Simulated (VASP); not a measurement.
# MgS (I4/mmm) in VASP: a series of runs

The runs below take MgS through single point, with PBE.

Everything below comes from runs of VASP 6.6.1. Logs are shortened: lines on timing, memory, paths and dates and some standing lists are left out, and cuts for length are marked.

## (1) The cell of the first run

It takes space group I4/mmm (No. 139, tetragonal). The conventional cell has a = 3.820 Å, b = 3.820 Å, c = 5.096 Å, α = 90.00°, β = 90.00°, γ = 90.00°. Within 3.4 Å of Mg (site symmetry 4/mmm) lie 6 S at 2.55 to 2.70 Å. S (site symmetry 4/mmm) has 6 Mg at 2.55 to 2.70 Å within 3.4 Å.

## (2) Single point, PBE

INCAR reads:

```
PREC = Accurate
ENCUT = 600
EDIFF = 1E-6
ISMEAR = 0
SIGMA = 0.1
LREAL = False
LASPH = True
NELM = 120
ALGO = Normal
ISIF = 2
LWAVE = False
LCHARG = True
GGA = PE
LELF = True
LVHAR = True
NBANDS = 16
GGA_COMPAT = False
```

KPOINTS reads:

```
Automatic mesh
0
Gamma
  6 6 4
```

POSCAR reads:

```
MgS
1.0
    3.8196367384      0.0000000000      0.0000000000
    0.0000000000      3.8196367384      0.0000000000
    0.0000000000      0.0000000000      5.0957108935
Mg S
2 2
Direct
    0.0000000000      0.0000000000      0.0000000000
    0.5000000000      0.5000000000      0.5000000000
    0.5000000000      0.5000000000      0.0000000000
    0.0000000000      0.0000000000      0.5000000000
```

Potentials or basis: VASP PAW PBE potentials, release 64 (Mg, S).

Run with:

```
$ cat potpaw_PBE.64/Mg/POTCAR potpaw_PBE.64/S/POTCAR > POTCAR
$ mpirun -np 1 vasp_std > vasp.out
```

OUTCAR:

```text
PREC = Accurate
   ENCUT = 600
   EDIFF = 1E-6
   ISMEAR = 0
   LREAL = False
   LASPH = True
   NELM = 120
   ISIF = 2
   GGA = PE

 ion  position               nearest neighbor table
   1  0.000  0.000  0.000-   4 2.55   4 2.55   3 2.70   3 2.70   3 2.70   3 2.70
   2  0.500  0.500  0.500-   3 2.55   3 2.55   4 2.70   4 2.70   4 2.70   4 2.70
   3  0.500  0.500  0.000-   2 2.55   2 2.55   1 2.70   1 2.70   1 2.70   1 2.70
   4  0.000  0.000  0.500-   1 2.55   1 2.55   2 2.70   2 2.70   2 2.70   2 2.70

  LATTYP: Found a simple tetragonal cell.
 ALAT       =     3.8196367384
 C/A-ratio  =     1.3340825954

  Lattice vectors:

 A1 = (   3.8196367384,   0.0000000000,   0.0000000000)
 A2 = (   0.0000000000,   3.8196367384,   0.0000000000)
 A3 = (   0.0000000000,   0.0000000000,   5.0957108935)

Analysis of symmetry for initial positions (statically):
=====================================================================
 Subroutine PRICEL returns following result:

  LATTYP: Found a body centered tetragonal cell.
 ALAT       =     3.8196367384
 C/A-ratio  =     1.3340825954

  Lattice vectors:

 A1 = (  -1.9098183692,  -1.9098183692,  -2.5478554467)
 A2 = (   1.9098183692,   1.9098183692,  -2.5478554468)
 A3 = (   1.9098183692,  -1.9098183692,   2.5478554467)

   2 primitive cells build up your supercell.

 Routine SETGRP: Setting up the symmetry group for a
 simple tetragonal supercell.

 Subroutine GETGRP returns: Found 16 space group operations
 (whereof 16 operations were pure point group operations)
 out of a pool of 16 trial point group operations.

The static configuration has the point symmetry D_4h.

Analysis of symmetry for dynamics (positions and initial velocities):
=====================================================================
 Subroutine PRICEL returns following result:

  LATTYP: Found a body centered tetragonal cell.
 ALAT       =     3.8196367384
 C/A-ratio  =     1.3340825954

  Lattice vectors:

 A1 = (  -1.9098183692,  -1.9098183692,  -2.5478554467)
 A2 = (   1.9098183692,   1.9098183692,  -2.5478554468)
 A3 = (   1.9098183692,  -1.9098183692,   2.5478554467)

   2 primitive cells build up your supercell.

 Routine SETGRP: Setting up the symmetry group for a
 simple tetragonal supercell.

 Subroutine GETGRP returns: Found 16 space group operations
 (whereof 16 operations were pure point group operations)
 out of a pool of 16 trial point group operations.

The dynamic configuration has the point symmetry D_4h.

 Subroutine INISYM returns: Found 16 space group operations
 (whereof 16 operations are pure point group operations),
 and found     2 'primitive' translations

----------------------------------------------------------------------------------------

                                     Primitive cell

  volume of cell :      37.1723

  direct lattice vectors                    reciprocal lattice vectors
    -1.909818369 -1.909818369 -2.547855447    -0.000000000 -0.261805001 -0.196243472
     1.909818369  1.909818369 -2.547855447     0.261805001 -0.000000000 -0.196243472
     1.909818369 -1.909818369  2.547855447     0.261805001 -0.261805001  0.000000000

  length of vectors
     3.713001452  3.713001452  3.713001452     0.327190096  0.327190096  0.370248183

  position of ions in fractional coordinates (direct lattice)
     0.000000000  0.000000000  0.000000000
     0.500000000  0.500000000  0.000000000

  ion indices of the primitive-cell ions
   primitive index   ion index
                 1           1
                 2           4

----------------------------------------------------------------------------------------

 KPOINTS: Automatic mesh

Automatic generation of k-mesh.
 Grid dimensions read from file:
 generate k-points for:    6    6    4

 Generating k-lattice:

  Cartesian coordinates                     Fractional coordinates (reciprocal lattice)
     0.043634167  0.000000000  0.000000000     0.166666667  0.000000000  0.000000000
     0.000000000  0.043634167  0.000000000     0.000000000  0.166666667  0.000000000
     0.000000000  0.000000000  0.049060868     0.000000000  0.000000000  0.250000000

  Length of vectors
     0.043634167  0.043634167  0.049060868

  Shift w.r.t. Gamma in fractional coordinates (k-lattice)
     0.000000000  0.000000000  0.000000000

 Subroutine IBZKPT returns following result:
 ===========================================

 Found     30 irreducible k-points:

 Following reciprocal coordinates:
            Coordinates               Weight
  0.000000  0.000000  0.000000      1.000000
  0.166667  0.000000  0.000000      4.000000
  0.333333  0.000000  0.000000      4.000000
  0.500000  0.000000  0.000000      2.000000
  0.166667  0.166667  0.000000      4.000000
  0.333333  0.166667  0.000000      8.000000
[... 16 lines left out ...]
  0.333333  0.000000  0.500000      4.000000
  0.500000  0.000000  0.500000      2.000000
 [... further k-points ...]
   k-points           NKPTS =     30   k-points in BZ     NKDIM =     30   number of bands    NBANDS=     16
   number of dos      NEDOS =    301   number of ions     NIONS =      4
   total plane-waves  NPLWV =  43008
   dimension x,y,z NGX =    32 NGY =   32 NGZ =   42
   dimension x,y,z NGXF=    64 NGYF=   64 NGZF=   84
   ions per type =               2   2
   NGX,Y,Z   is equivalent  to a cutoff of  13.93, 13.93, 13.70 a.u.
   NGXF,Y,Z  is equivalent  to a cutoff of  27.86, 27.86, 27.40 a.u.
 SYSTEM =  unknown system
   PREC   = accura    normal or accurate (medium, high low for compatibility)
   ISTART =      0    job   : 0-new  1-cont  2-samecut
   ICHARG =      2    charge: 1-file 2-atom 10-const
   ISPIN  =      1    spin polarized calculation?
   LNONCOLLINEAR =      F non collinear calculations
   LSORBIT =      F    spin-orbit coupling
   LASPH  =      T    aspherical Exc in radial PAW
   ENCUT  =  600.0 eV  44.10 Ry    6.64 a.u.   7.63  7.63 10.18*2*pi/ulx,y,z
   NELM   =    120;   NELMIN=  2; NELMDL= -5     # of ELM steps
   EDIFF  = 0.1E-05   stopping-criterion for ELM
   LREAL  =      F    real-space projection
   EDIFFG = 0.1E-04   stopping-criterion for IOM
   NSW    =      0    number of steps for IOM
   IBRION =     -1    ionic relax: 0-MD 1-quasi-New 2-CG
   NFREE  =      0    steps in history (QN), initial steepest desc. (CG)
   ISIF   =      2    stress and relaxation
   ISYM   =      2    0-nonsym 1-usesym 2-fastsym
   POTIM  = 0.5000    time-step for ionic-motion
   TEBEG  =    0.0;   TEEND  =   0.0 temperature during run
   PSTRESS=    0.0 pullay stress
   NELECT =      16.0000    total number of electrons
   NUPDOWN=      -1.0000    fix difference up-down
   EMIN   =  10.00;   EMAX   =-10.00  energy-range for DOS
   EFERMI =   0.00;   METHOD = LEGACY
   ISMEAR =     0;   SIGMA  =   0.10  broadening in eV -4-tet -1-fermi 0-gaus
   EFERMI_NEDOS =   21; number of points for ismear=-14 and -15
   IALGO  =     38    algorithm
   IMIX   =      4    mixing-type and parameters
     AMIX     =   0.40;   BMIX     =  1.00
     AMIX_MAG =   1.60;   BMIX_MAG =  1.00
  volume/ion in A,a.u.               =      18.59       125.43
  Fermi-wavevector in a.u.,A,eV,Ry     =   0.981067  1.853947 13.095496  0.962492
  Thomas-Fermi vector in A             =   2.112045
   LORBIT       =      0    0 simple, 1 ext, 2 COOP (PROOUT), +10 PAW based schemes
   GGA     = PE    functional components
   LHFCALC =     F    Hartree Fock is set to
   AEXX    =    0.0000 exact exchange contribution
   IVDW    =     0    specifies the selected vdW correction
   LEPSILON=     F    determine dielectric tensor
   LRPA    =     F    only Hartree local field effects (RPA)
 non-spin polarized calculation
 Gauss-broadening in eV      SIGMA  =   0.10
  energy-cutoff  :      600.00
  volume of cell :       74.34
 maximum number of plane-waves:      2516
 NGX is ok and might be reduce to    32

 number of electron      15.9999999 magnetization

 Free energy of the ion-electron system (eV)
  ---------------------------------------------------
  ext. energy  EPLUGINS =         0.00000000
  ---------------------------------------------------
  free energy    TOTEN  =       -16.93407937 eV

  energy without entropy =      -16.93407937  energy(sigma->0) =      -16.93407937

 E-fermi :   3.8028     XC(G=0):  -9.4626

 val. band max:        3.3411167903   @ k =   0.0000   0.0000   0.0000
 cond. band min:       5.7748253623   @ k =   0.0000   0.0000   0.0000
 fundamental gap:      2.4337085720
 Fermi energy:         3.8028022761

 k-point     1 :       0.0000    0.0000    0.0000
  band No.  band energies     occupation
      1      -9.1239      2.00000
      2      -7.4999      2.00000
      3      -0.6263      2.00000
      4       1.5325      2.00000
      5       1.5325      2.00000
      6       3.0631      2.00000
[... 8 lines left out ...]
     15      13.1529      0.00000
     16      13.8854      0.00000

 k-point     2 :       0.1667    0.0000    0.0000
  band No.  band energies     occupation
      1      -8.9683      2.00000
      2      -7.5175      2.00000
      3      -0.4264      2.00000
      4       0.8219      2.00000
      5       1.6770      2.00000
      6       2.3235      2.00000
[... 8 lines left out ...]
     15      11.9955      0.00000
     16      13.4047      0.00000

 k-point     3 :       0.3333    0.0000    0.0000
  band No.  band energies     occupation
      1      -8.5515      2.00000
      2      -7.6566      2.00000
      3      -0.0251      2.00000
      4       0.1504      2.00000
      5       0.8662      2.00000
      6       1.9997      2.00000
[... 8 lines left out ...]
     15      11.9706      0.00000
     16      12.1369      0.00000
[... 362 lines left out ...]
 k-point    23 :       0.3333    0.0000    0.5000
  band No.  band energies     occupation
      1      -8.0725      2.00000
      2      -8.0725      2.00000
      3      -0.8621      2.00000
      4      -0.8621      2.00000
      5       2.5533      2.00000
      6       2.5533      2.00000
[... 8 lines left out ...]
     15      12.3584      0.00000
     16      12.3584      0.00000

 k-point    24 :       0.5000    0.0000    0.5000
  band No.  band energies     occupation
      1      -7.9505      2.00000
      2      -7.9505      2.00000
      3      -1.3028      2.00000
      4      -1.3028      2.00000
      5       2.6499      2.00000
      6       2.6499      2.00000
[... 8 lines left out ...]
     15      12.7955      0.00000
     16      12.7955      0.00000

 [... further k-points ...]

------------------------ aborting loop because EDIFF is reached ----------------------------------------

  FORCE on cell =-STRESS in cart. coord.  units (eV):
  Direction    XX          YY          ZZ          XY          YZ          ZX
  --------------------------------------------------------------------------------------
  -------------------------------------------------------------------------------------
  Total       -1.8829881     -1.8829881      0.4061823      0.0000000      0.0000000     -0.0000000
  in kB      -40.5797396    -40.5797396      8.7535185      0.0000000      0.0000000     -0.0000000
  external PRESSURE =     -24.1353203 kB  Pullay stress =       0.0000000 kB

 VOLUME and BASIS-vectors are now :
 -----------------------------------------------------------------------------
  energy-cutoff  :      600.00
  volume of cell :       74.34
      direct lattice vectors                 reciprocal lattice vectors
     3.819636738  0.000000000  0.000000000     0.261805001  0.000000000  0.000000000
     0.000000000  3.819636738  0.000000000     0.000000000  0.261805001  0.000000000
     0.000000000  0.000000000  5.095710893     0.000000000  0.000000000  0.196243472

 POSITION                                       TOTAL-FORCE (eV/Angst)
 -----------------------------------------------------------------------------------
      0.00000      0.00000      0.00000        -0.000000     -0.000000     -0.000000
      1.90982      1.90982      2.54786         0.000000      0.000000      0.000000
      1.90982      1.90982      0.00000        -0.000000     -0.000000      0.000000
      0.00000      0.00000      2.54786        -0.000000     -0.000000     -0.000000
 -----------------------------------------------------------------------------------
    total drift:                                0.000000     -0.000000     -0.000000

  FREE ENERGIE OF THE ION-ELECTRON SYSTEM (eV)
  ---------------------------------------------------
  free  energy   TOTEN  =       -16.9340793701 eV

  energy  without entropy=      -16.9340793701  energy(sigma->0) =      -16.93407937
```

It took 22 s on 1 thread of Intel Xeon (Emerald Rapids), shared host; peak memory 0.21 GiB.

What came out:

| Quantity | Value |
| --- | --- |
| Free energy | -16.9341 eV |
| Pressure | -2.4 GPa |
| Band gap on the k mesh | 2.43 eV |

A k mesh can miss the band edges.

## (3) Single point, PBE

INCAR reads:

```
  PREC = Accurate
  ENCUT = 600
  EDIFF = 1E-6
  ISMEAR = 0
  SIGMA = 0.02
  LREAL = False
  LASPH = True
  NELM = 120
  ALGO = Normal
  ISIF = 2
  LWAVE = False
  LCHARG = False
  GGA = PE
  NBANDS = 16
  GGA_COMPAT = False
```

KPOINTS reads:

```
Automatic mesh
0
Gamma
  8 8 6
```

POSCAR is that of step 2.

Potentials or basis: VASP PAW PBE potentials, release 64 (Mg, S).

Run with:

```
$ cat potpaw_PBE.64/Mg/POTCAR potpaw_PBE.64/S/POTCAR > POTCAR
$ mpirun -np 1 vasp_std > vasp.out
```

Run time: 53 s. Hardware: 1 thread of Intel Xeon 8481C, shared host; peak memory 0.24 GiB.

Results (log left out):

```yaml
Free_energy: -16.9352 eV
Pressure: -2.4 GPa
Band_gap_on_the_k_mesh: 2.43 eV
```

Stress tensor (GPa, compression positive):
```
-4.07  0.00  0.00
 0.00 -4.07  0.00
 0.00  0.00  0.89
```

Levels at points of the mesh, in eV from the valence-band top:
```csv
k point,band 5,band 6,band 7,band 8,band 9,band 10,band 11,band 12
"(0.00, 0.00, 0.00)",-1.81,-0.28,0.00,0.00,2.43,3.22,4.33,7.72
"(0.50, 0.00, 0.00)",-2.32,-2.32,-0.75,-0.75,5.32,5.32,7.10,7.10
"(0.50, 0.50, 0.00)",-1.81,-1.81,-1.33,-1.33,2.69,2.69,4.55,4.55
"(0.00, 0.00, 0.50)",-1.05,-1.05,-1.05,-1.05,4.86,4.86,5.66,5.66
"(0.50, 0.00, 0.50)",-0.69,-0.69,-0.56,-0.56,4.35,4.35,6.47,6.47
"(0.50, 0.50, 0.50)",-3.00,-3.00,-2.56,-2.56,5.30,5.30,8.01,8.01
```
